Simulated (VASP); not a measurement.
Set up this calculation in VASP 6.6.1, as the native input.

| Quantity | Value |
| --- | --- |
| Task | single point |
| Functional | PBEsol |
| Dispersion | D3(BJ) |
| Potentials or basis | VASP PAW PBE potentials, release 64 (Br, Zr_sv, N) |
| Cutoff | 520 eV |
| k mesh | 6 × 6 × 1 |
| Occupations | fermi-dirac, width 0.02 eV |
| Spin | no spin polarisation |
| Dipole correction | no |
| Further INCAR settings | ALGO = Normal; EDIFF = 1e-07; NBANDS = 33 |

The structure of ZrBrN lies in POSCAR:

```
ZrBrN
1.0
    3.5810000000      0.0000000000      0.0000000000
    0.0000000000      4.1160000000      0.0000000000
    0.0000000000      0.0000000000     21.0907000000
Br Zr N
2 2 2
Direct
    0.5000000000      0.5000000000      0.6443930260
    0.0000000000      0.0000000000      0.3556069740
    0.0000000000      0.5000000000      0.5391923930
    0.5000000000      0.0000000000      0.4608076070
    0.0000000000      0.0000000000      0.5144393030
    0.5000000000      0.5000000000      0.4855606970
```

One way to write it, as run:

INCAR

```
PREC = Accurate
ENCUT = 520
EDIFF = 1E-7
ISMEAR = -1
SIGMA = 0.02
LREAL = F
LASPH = T
NELM = 100
ALGO = Normal
ISIF = 2
LWAVE = F
LCHARG = T
GGA = PS
IVDW = 12
LELF = T
LVHAR = T
NBANDS = 33
```

KPOINTS

```
Automatic mesh
0
Gamma
  6 6 1
```

Potentials or basis: VASP PAW PBE potentials, release 64 (Br, Zr_sv, N).

Command:

```bash
$ cat potpaw_PBE.64/Br/POTCAR potpaw_PBE.64/Zr_sv/POTCAR potpaw_PBE.64/N/POTCAR > POTCAR
$ mpirun -np 1 vasp_std > vasp.out
```

It gave:

```
Largest force              : 1.779 eV/Å
Band gap on the k mesh     : 1.58 eV
Dispersion energy per atom : -0.196 eV
```

Caveat: there is no dipole correction, which matters where the two faces differ; the PAW data sets were made with another functional, which shifts forces and pressure a little.

Run time: 6.3 min on 1 thread of AMD EPYC 7R43 64-Core Processor (Zen 3), on a shared host, peak memory 0.39 GiB.
